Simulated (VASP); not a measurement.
Input of a VASP 6.6.1 run:

The input INCAR:

```
SYSTEM = SrO
  PREC = Accurate
  ENCUT = 520
  EDIFF = 1E-6
  ISMEAR = 0
  SIGMA = 0.05
  LREAL = .FALSE.
  LASPH = .TRUE.
  NELM = 120
  ALGO = Normal
  ISIF = 2
  LWAVE = .FALSE.
  LCHARG = .FALSE.
  LDIPOL = .TRUE.
  IDIPOL = 3
  DIPOL = 0.5 0.5 0.367
  GGA = PE
  NBANDS = 42
  GGA_COMPAT = .FALSE.
  NELMDL = -8
```

The input KPOINTS:

```
Automatic mesh
0
G
  10 10 1
  0 0 0
```

Contents of POSCAR:

```
SrO
1.0
    3.6734772366      0.0000000000      0.0000000000
    0.0000000000      3.6734772366      0.0000000000
    0.0000000000      0.0000000000     27.8972165282
Sr O
4 4
Direct
    0.0000000000      0.0000000000      0.2289554337
    0.5000000000      0.5000000000      0.3206823355
    1.0000000000      1.0000000000      0.4138081933
    0.5000000000      0.5000000000      0.5055250776
    0.5000000000      0.5000000000      0.2311719101
    0.0000000000      1.0000000000      0.3194150462
    0.5000000000      0.5000000000      0.4150714863
    0.0000000000      1.0000000000      0.5033128604
```

Potentials or basis: VASP PAW PBE potentials, release 64 (Sr_sv, O).

The run is started by

```bash
$ cat potpaw_PBE.64/Sr_sv/POTCAR potpaw_PBE.64/O/POTCAR > POTCAR
$ mpirun -np 1 vasp_std > vasp.out
```

(1) Estimate the largest force.

(2) Estimate the band gap on the k mesh.

Results:

(1) 0.041 eV/Å.

(2) 2.41 eV, direct.

Timing: the PBE single point behind this (8 atoms in its input) took 12 min on one MPI rank of Intel Xeon 6975P-C. The host was shared with other jobs, which can slow a run.
